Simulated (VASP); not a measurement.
# AlN (P6_3mc) in VASP: single point with PBE

Aim: the single point of AlN with PBE.

Program: VASP 6.6.1. These are calculated values, not measurements. Logs are shortened: lines on timing, memory, paths and dates and some standing lists are left out, and cuts for length are marked.

## Step 1: The cell of the first run

It takes space group P6_3mc (No. 186, hexagonal). The conventional cell has a = 3.113 Å, b = 3.113 Å, c = 4.981 Å, α = 90.00°, β = 90.00°, γ = 120.00°. Within 2.5 Å of Al (site symmetry 3m) lie 4 N at 1.89 Å. N (site symmetry 3m) has 4 Al at 1.89 Å within 2.5 Å.

## Step 2: Single point, PBE

Input file INCAR:

```
SYSTEM = AlN
PREC = Accurate ; ENCUT = 600
EDIFF = 1E-6 ; ISMEAR = 0
SIGMA = 0.01 ; LREAL = .FALSE.
LASPH = .TRUE. ; NELM = 120
ALGO = Normal ; ISIF = 2
LWAVE = .FALSE. ; LCHARG = .TRUE.
GGA = PE ; LELF = .TRUE.
LVHAR = .TRUE. ; NBANDS = 16
GGA_COMPAT = .FALSE.
```

Input file KPOINTS:

```
regular mesh
0
G
  6 6 4
  0 0 0
```

Input file POSCAR:

```
AlN
1.0
    3.1130000000      0.0000000000      0.0000000000
   -1.5565000000      2.6959400000      0.0000000000
    0.0000000000      0.0000000000      4.9810000000
Al N
2 2
Direct
    0.3333333333      0.6666666667      0.0000000000
    0.6666666667      0.3333333333      0.5000000000
    0.3333333333      0.6666666667      0.3800000000
    0.6666666667      0.3333333333      0.8800000000
```

Potentials or basis: VASP PAW PBE potentials, release 64 (Al, N).

On the command line:

```console
cat potpaw_PBE.64/Al/POTCAR potpaw_PBE.64/N/POTCAR > POTCAR
mpirun -np 1 vasp_std > vasp.out
```

OUTCAR:

```text
SYSTEM = AlN
   PREC = Accurate
   ENCUT = 600
   EDIFF = 1E-6
   ISMEAR = 0
   LREAL = .FALSE.
   LASPH = .TRUE.
   NELM = 120
   ISIF = 2
   GGA = PE

 ion  position               nearest neighbor table
   1  0.333  0.667  0.000-   3 1.89   4 1.89   4 1.89   4 1.89   2 3.07   2 3.07   2 3.07   2 3.07
                             2 3.07   2 3.07
   2  0.667  0.333  0.500-   4 1.89   3 1.89   3 1.89   3 1.89   1 3.07   1 3.07   1 3.07   1 3.07
                             1 3.07   1 3.07
   3  0.333  0.667  0.380-   1 1.89   2 1.89   2 1.89   2 1.89
   4  0.667  0.333  0.880-   2 1.89   1 1.89   1 1.89   1 1.89

  LATTYP: Found a hexagonal cell.
 ALAT       =     3.1130000000
 C/A-ratio  =     1.6000642467

  Lattice vectors:

 A1 = (   3.1130000000,   0.0000000000,   0.0000000000)
 A2 = (  -1.5565000000,   2.6959400000,   0.0000000000)
 A3 = (   0.0000000000,   0.0000000000,   4.9810000000)

Analysis of symmetry for initial positions (statically):
=====================================================================
 Subroutine PRICEL returns:
 Original cell was already a primitive cell.

 Routine SETGRP: Setting up the symmetry group for a
 hexagonal supercell.

 Subroutine GETGRP returns: Found 12 space group operations
 (whereof  6 operations were pure point group operations)
 out of a pool of 24 trial point group operations.

The static configuration has the point symmetry C_3v.
 The point group associated with its full space group is C_6v.

Analysis of symmetry for dynamics (positions and initial velocities):
=====================================================================
 Subroutine PRICEL returns:
 Original cell was already a primitive cell.

 Routine SETGRP: Setting up the symmetry group for a
 hexagonal supercell.

 Subroutine GETGRP returns: Found 12 space group operations
 (whereof  6 operations were pure point group operations)
 out of a pool of 24 trial point group operations.

The dynamic configuration has the point symmetry C_3v.
 The point group associated with its full space group is C_6v.

 Subroutine INISYM returns: Found 12 space group operations
 (whereof  6 operations are pure point group operations),
 and found     1 'primitive' translations

----------------------------------------------------------------------------------------

                                     Primitive cell

  volume of cell :      41.8028

  direct lattice vectors                    reciprocal lattice vectors
     3.113000000  0.000000000  0.000000000     0.321233537  0.185464068  0.000000000
    -1.556500000  2.695940000  0.000000000     0.000000000  0.370928136  0.000000000
     0.000000000  0.000000000  4.981000000     0.000000000  0.000000000  0.200762899

  length of vectors
     3.113000000  3.113002527  4.981000000     0.370928437  0.370928136  0.200762899

  position of ions in fractional coordinates (direct lattice)
     0.333333333  0.666666667  0.000000000
     0.666666667  0.333333333  0.500000000
     0.333333333  0.666666667  0.380000000
     0.666666667  0.333333333  0.880000000

  ion indices of the primitive-cell ions
   primitive index   ion index
                 1           1
                 2           2
                 3           3
                 4           4

----------------------------------------------------------------------------------------

 KPOINTS: regular mesh

Automatic generation of k-mesh.
 Grid dimensions read from file:
 generate k-points for:    6    6    4

 Generating k-lattice:

  Cartesian coordinates                     Fractional coordinates (reciprocal lattice)
     0.053538923  0.030910678  0.000000000     0.166666667  0.000000000  0.000000000
     0.000000000  0.061821356  0.000000000     0.000000000  0.166666667  0.000000000
     0.000000000  0.000000000  0.050190725     0.000000000  0.000000000  0.250000000

  Length of vectors
     0.061821406  0.061821356  0.050190725

  Shift w.r.t. Gamma in fractional coordinates (k-lattice)
     0.000000000  0.000000000  0.000000000

 Subroutine IBZKPT returns following result:
 ===========================================

 Found     21 irreducible k-points:

 Following reciprocal coordinates:
            Coordinates               Weight
  0.000000  0.000000  0.000000      1.000000
  0.166667 -0.000000  0.000000      6.000000
  0.333333 -0.000000  0.000000      6.000000
  0.500000  0.000000  0.000000      3.000000
  0.166667  0.166667  0.000000      6.000000
  0.333333  0.166667  0.000000     12.000000
[... 13 lines left out ...]
  0.333333  0.166667  0.500000     12.000000
  0.333333  0.333333  0.500000      2.000000
   k-points           NKPTS =     21   k-points in BZ     NKDIM =     21   number of bands    NBANDS=     16
   number of dos      NEDOS =    301   number of ions     NIONS =      4
   total plane-waves  NPLWV =  31360
   dimension x,y,z NGX =    28 NGY =   28 NGZ =   40
   dimension x,y,z NGXF=    56 NGYF=   56 NGZF=   80
   ions per type =               2   2
   NGX,Y,Z   is equivalent  to a cutoff of  14.95, 14.95, 13.35 a.u.
   NGXF,Y,Z  is equivalent  to a cutoff of  29.91, 29.91, 26.70 a.u.
 SYSTEM =  AlN
   PREC   = accura    normal or accurate (medium, high low for compatibility)
   ISTART =      0    job   : 0-new  1-cont  2-samecut
   ICHARG =      2    charge: 1-file 2-atom 10-const
   ISPIN  =      1    spin polarized calculation?
   LNONCOLLINEAR =      F non collinear calculations
   LSORBIT =      F    spin-orbit coupling
   LASPH  =      T    aspherical Exc in radial PAW
   ENCUT  =  600.0 eV  44.10 Ry    6.64 a.u.   6.22  6.22  9.95*2*pi/ulx,y,z
   NELM   =    120;   NELMIN=  2; NELMDL= -5     # of ELM steps
   EDIFF  = 0.1E-05   stopping-criterion for ELM
   LREAL  =      F    real-space projection
   EDIFFG = 0.1E-04   stopping-criterion for IOM
   NSW    =      0    number of steps for IOM
   IBRION =     -1    ionic relax: 0-MD 1-quasi-New 2-CG
   NFREE  =      0    steps in history (QN), initial steepest desc. (CG)
   ISIF   =      2    stress and relaxation
   ISYM   =      2    0-nonsym 1-usesym 2-fastsym
   POTIM  = 0.5000    time-step for ionic-motion
   TEBEG  =    0.0;   TEEND  =   0.0 temperature during run
   PSTRESS=    0.0 pullay stress
   NELECT =      16.0000    total number of electrons
   NUPDOWN=      -1.0000    fix difference up-down
   EMIN   =  10.00;   EMAX   =-10.00  energy-range for DOS
   EFERMI =   0.00;   METHOD = LEGACY
   ISMEAR =     0;   SIGMA  =   0.01  broadening in eV -4-tet -1-fermi 0-gaus
   EFERMI_NEDOS =   21; number of points for ismear=-14 and -15
   IALGO  =     38    algorithm
   IMIX   =      4    mixing-type and parameters
     AMIX     =   0.40;   BMIX     =  1.00
     AMIX_MAG =   1.60;   BMIX_MAG =  1.00
  volume/ion in A,a.u.               =      10.45        70.52
  Fermi-wavevector in a.u.,A,eV,Ry     =   1.188629  2.246182 19.222829  1.412838
  Thomas-Fermi vector in A             =   2.324754
   LORBIT       =      0    0 simple, 1 ext, 2 COOP (PROOUT), +10 PAW based schemes
   GGA     = PE    functional components
   LHFCALC =     F    Hartree Fock is set to
   AEXX    =    0.0000 exact exchange contribution
   IVDW    =     0    specifies the selected vdW correction
   LEPSILON=     F    determine dielectric tensor
   LRPA    =     F    only Hartree local field effects (RPA)
 non-spin polarized calculation
 Gauss-broadening in eV      SIGMA  =   0.01
  energy-cutoff  :      600.00
  volume of cell :       41.80
 maximum number of plane-waves:      1412
 NGX is ok and might be reduce to    28

 number of electron      15.9999999 magnetization

 Free energy of the ion-electron system (eV)
  ---------------------------------------------------
  ext. energy  EPLUGINS =         0.00000000
  ---------------------------------------------------
  free energy    TOTEN  =       -29.77301996 eV

  energy without entropy =      -29.77301996  energy(sigma->0) =      -29.77301996

 E-fermi :   6.1803     XC(G=0): -10.9067

 val. band max:        6.1220328047   @ k =   0.0000   0.0000   0.0000
 cond. band min:      10.3455670018   @ k =   0.0000   0.0000   0.0000
 fundamental gap:      4.2235341971
 Fermi energy:         6.1803184920

 k-point     1 :       0.0000    0.0000    0.0000
  band No.  band energies     occupation
      1      -9.0376      2.00000
      2      -6.8892      2.00000
      3       0.1486      2.00000
      4       5.2903      2.00000
      5       5.2903      2.00000
      6       5.9425      2.00000
[... 8 lines left out ...]
     15      19.2858      0.00000
     16      19.2859      0.00000

 k-point     2 :       0.1667   -0.0000    0.0000
  band No.  band energies     occupation
      1      -8.6916      2.00000
      2      -6.7028      2.00000
      3       0.5637      2.00000
      4       3.8711      2.00000
      5       4.6533      2.00000
      6       4.8980      2.00000
[... 8 lines left out ...]
     15      18.5087      0.00000
     16      18.9259      0.00000

 k-point     3 :       0.3333   -0.0000    0.0000
  band No.  band energies     occupation
      1      -7.7985      2.00000
      2      -6.3731      2.00000
      3       1.6444      2.00000
      4       1.7171      2.00000
      5       2.8318      2.00000
      6       4.3080      2.00000
[... 8 lines left out ...]
     15      18.2451      0.00000
     16      20.5344      0.00000

 k-point     4 :       0.5000    0.0000    0.0000
  band No.  band energies     occupation
      1      -7.0762      2.00000
      2      -6.3809      2.00000
      3       0.7036      2.00000
      4       1.9904      2.00000
      5       2.7919      2.00000
      6       4.0621      2.00000
[... 8 lines left out ...]
     15      18.9794      0.00000
     16      21.3153      0.00000

 k-point     5 :       0.1667    0.1667    0.0000
  band No.  band energies     occupation
      1      -8.0657      2.00000
      2      -6.4378      2.00000
      3       1.3465      2.00000
      4       2.7711      2.00000
      5       2.7724      2.00000
      6       4.4532      2.00000
[... 8 lines left out ...]
     15      18.6904      0.00000
     16      20.1733      0.00000

 k-point     6 :       0.3333    0.1667    0.0000
  band No.  band energies     occupation
      1      -7.1495      2.00000
      2      -6.3182      2.00000
      3       1.1957      2.00000
      4       2.2278      2.00000
      5       2.6493      2.00000
      6       3.3637      2.00000
[... 8 lines left out ...]
     15      18.6235      0.00000
     16      20.8626      0.00000
[... 210 lines left out ...]
 k-point    18 :       0.5000    0.0000    0.5000
  band No.  band energies     occupation
      1      -6.7025      2.00000
      2      -6.7025      2.00000
      3       0.5495      2.00000
      4       0.5495      2.00000
      5       4.6869      2.00000
      6       4.6869      2.00000
[... 8 lines left out ...]
     15      19.3923      0.00000
     16      19.3923      0.00000

 k-point    19 :       0.1667    0.1667    0.5000
  band No.  band energies     occupation
      1      -7.3431      2.00000
      2      -7.3431      2.00000
      3       1.9316      2.00000
      4       1.9316      2.00000
      5       4.3175      2.00000
      6       4.3175      2.00000
[... 8 lines left out ...]
     15      19.0829      0.00000
     16      19.0829      0.00000

 k-point    20 :       0.3333    0.1667    0.5000
  band No.  band energies     occupation
      1      -6.7225      2.00000
      2      -6.7225      2.00000
      3       0.9927      2.00000
      4       0.9927      2.00000
      5       3.5246      2.00000
      6       3.5246      2.00000
[... 8 lines left out ...]
     15      19.6023      0.00000
     16      19.6023      0.00000

 k-point    21 :       0.3333    0.3333    0.5000
  band No.  band energies     occupation
      1      -6.4983      2.00000
      2      -6.4983      2.00000
      3       1.3089      2.00000
      4       1.3089      2.00000
      5       2.2949      2.00000
      6       2.2949      2.00000
[... 8 lines left out ...]
     15      19.9841      0.00000
     16      19.9841      0.00000

------------------------ aborting loop because EDIFF is reached ----------------------------------------

  FORCE on cell =-STRESS in cart. coord.  units (eV):
  Direction    XX          YY          ZZ          XY          YZ          ZX
  --------------------------------------------------------------------------------------
  -------------------------------------------------------------------------------------
  Total        0.7295329      0.7295345      1.1544003      0.0000000     -0.0000000      0.0000000
  in kB       27.9607990     27.9608596     44.2446857      0.0000000     -0.0000000      0.0000000
  external PRESSURE =      33.3887814 kB  Pullay stress =       0.0000000 kB

 VOLUME and BASIS-vectors are now :
 -----------------------------------------------------------------------------
  energy-cutoff  :      600.00
  volume of cell :       41.80
      direct lattice vectors                 reciprocal lattice vectors
     3.113000000  0.000000000  0.000000000     0.321233537  0.185464068  0.000000000
    -1.556500000  2.695940000  0.000000000     0.000000000  0.370928136  0.000000000
     0.000000000  0.000000000  4.981000000     0.000000000  0.000000000  0.200762899

 POSITION                                       TOTAL-FORCE (eV/Angst)
 -----------------------------------------------------------------------------------
     -0.00000      1.79729      0.00000         0.000000     -0.000000     -0.130115
      1.55650      0.89865      2.49050        -0.000000     -0.000000     -0.130115
     -0.00000      1.79729      1.89278         0.000000     -0.000000      0.130115
      1.55650      0.89865      4.38328        -0.000000      0.000000      0.130115
 -----------------------------------------------------------------------------------
    total drift:                               -0.000000      0.000000      0.000402

  FREE ENERGIE OF THE ION-ELECTRON SYSTEM (eV)
  ---------------------------------------------------
  free  energy   TOTEN  =       -29.7730199632 eV

  energy  without entropy=      -29.7730199632  energy(sigma->0) =      -29.77301996
```

It took 16 s on 1 thread of Intel Xeon 8481C, shared host; peak memory 0.17 GiB.

Results:

```
Free energy            : -29.7730 eV
Pressure               : 3.3 GPa
Largest force          : 0.130 eV/Å
Band gap on the k mesh : 4.22 eV
```

Forces on the atoms (eV/Å):
```
Al   0.000  0.000 -0.130
Al   0.000  0.000 -0.130
N    0.000  0.000  0.130
N    0.000  0.000  0.130
```

Caveat: the cell stands under pressure.
